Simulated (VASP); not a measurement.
Runs of VASP 6.6.1 on CaF2. The structure is that of space group I4/mmm (No. 139), or close to it. The cells are those of the table. 

| cell | gap on the mesh (eV) | pressure (GPa) |
| --- | --- | --- |
| a = 4.015, b = 4.015, c = 3.635 Å, angles 63.1, 63.1, 53.8°, 3 atoms | 6.04 | (b) |
| a = 3.784, b = 3.784, c = 4.078 Å, angles 57.4, 57.4, 65.2°, 3 atoms | 6.09 | 2.7 |
| a = 3.933, b = 3.933, c = 3.742 Å, angles 61.6, 61.6, 56.8°, 3 atoms | 6.85 | 2.4 |
| a = 4.104, b = 4.104, c = 3.539 Å, angles 64.5, 64.5, 51.1°, 3 atoms | 5.05 | (a) |
| a = 4.301, b = 4.301, c = 3.374 Å, angles 66.9, 66.9, 46.2°, 3 atoms | 2.86 | 2.5 |
| a = 3.761, b = 3.761, c = 4.459 Å, angles 53.6, 53.6, 72.7°, 3 atoms | 2.20 | 9.0 |
| a = 3.816, b = 3.816, c = 3.971 Å, angles 58.6, 58.6, 62.7°, 3 atoms | 6.80 | 2.4 |
| a = 3.838, b = 3.838, c = 3.915 Å, angles 59.3, 59.3, 61.3°, 3 atoms | 7.08 | 2.4 |

Alike in all rows: task single point; level PBE; potentials or basis VASP PAW PBE potentials, release 64 (Ca_sv, F); no spin polarisation; k mesh 10 × 10 × 10; cutoff (eV) 600; smearing gaussian 0.05 eV.

Problem. Fill in the values left out.

Solution. (a) 2.2; (b) 2.3.

Caveats: the cell stands under pressure (at least some runs).

A k mesh can miss the band edges.

Timing: 8 timed runs behind this (PBE single point; inputs of 3 atoms) took 1.8 to 3 min of wall time each (median 2.5 min), on one MPI rank of Intel Xeon 8259CL. Launch command: `mpirun -np 1 vasp_std > vasp.out`. The hosts were shared with other jobs.
